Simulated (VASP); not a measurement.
Crystal: Y4P.

```
CELL_PARAMETERS angstrom
5.88464 0.00000 0.00000
0.00000 5.88464 0.00000
0.00000 0.00000 5.88464
ATOMIC_POSITIONS crystal
Y 0.25000 0.25000 0.25000
Y 0.75000 0.75000 0.25000
Y 0.75000 0.25000 0.75000
Y 0.25000 0.75000 0.75000
P 0.00000 0.00000 0.00000
```

This cell differs from its parent crystal: atoms taken out.

- Program: VASP 6.6.1
- Task: relaxation of cell and atoms
- Functional: PBE
- Potentials or basis: VASP PAW PBE potentials, release 64 (Y_sv, P)
- Cutoff: 600 eV
- k mesh: 4 × 4 × 4
- Occupations: gaussian, width 0.1 eV
- Spin: no spin polarisation

At the start: pressure -2.6 GPa; volume 40.76 Å³/atom.

Where does the relaxation end?

Over 7 steps the energy falls by 191.7 meV/atom and the volume is 33.84 Å³/atom (-17.0 %); space group P-43m (No. 215, to 0.1 Å) before and after.

Step by step:
| step | energy change (eV) | largest force (eV/Å) | pressure (GPa) | volume (Å³) |
| --- | --- | --- | --- | --- |
| 1 | 0.0000 | 1.0624 | -2.64 | 203.78 |
| 2 | -0.4389 | 1.3185 | -0.49 | 184.61 |
| 3 | -0.6060 | 1.4972 | 3.47 | 163.35 |
| 4 | -0.7986 | 0.8644 | 3.09 | 160.76 |
| 5 | -0.8590 | 0.1530 | 3.06 | 158.09 |
| 6 | -0.9396 | 0.0845 | 1.25 | 164.25 |
| 7 | -0.9583 | 0.0335 | 0.00 | 169.22 |

Final structure:
```cif
data_structure
_symmetry_space_group_name_H-M 'P 1'
_symmetry_Int_Tables_number 1
_cell_length_a 5.5311
_cell_length_b 5.5311
_cell_length_c 5.5311
_cell_angle_alpha 90.000
_cell_angle_beta 90.000
_cell_angle_gamma 90.000
_cell_volume 169.22
loop_
_atom_site_label
_atom_site_type_symbol
_atom_site_fract_x
_atom_site_fract_y
_atom_site_fract_z
_atom_site_occupancy
Y1 Y 0.27179 0.27179 0.27179 1
Y2 Y 0.72821 0.72821 0.27179 1
Y3 Y 0.72821 0.27179 0.72821 1
Y4 Y 0.27179 0.72821 0.72821 1
P1 P 0.00000 0.00000 0.00000 1
```

Caveat: the cell differs from its parent crystal (atoms taken out); the volume moved by over 15 % at a fixed basis, so the end points are rough.

Run time: the PBE cell relaxation behind this (5 atoms in its input) took 8 min on one MPI rank of Intel Xeon 8481C. Launch command: `mpirun -np 1 vasp_std > vasp.out`. The host was shared with other jobs, which can slow a run.
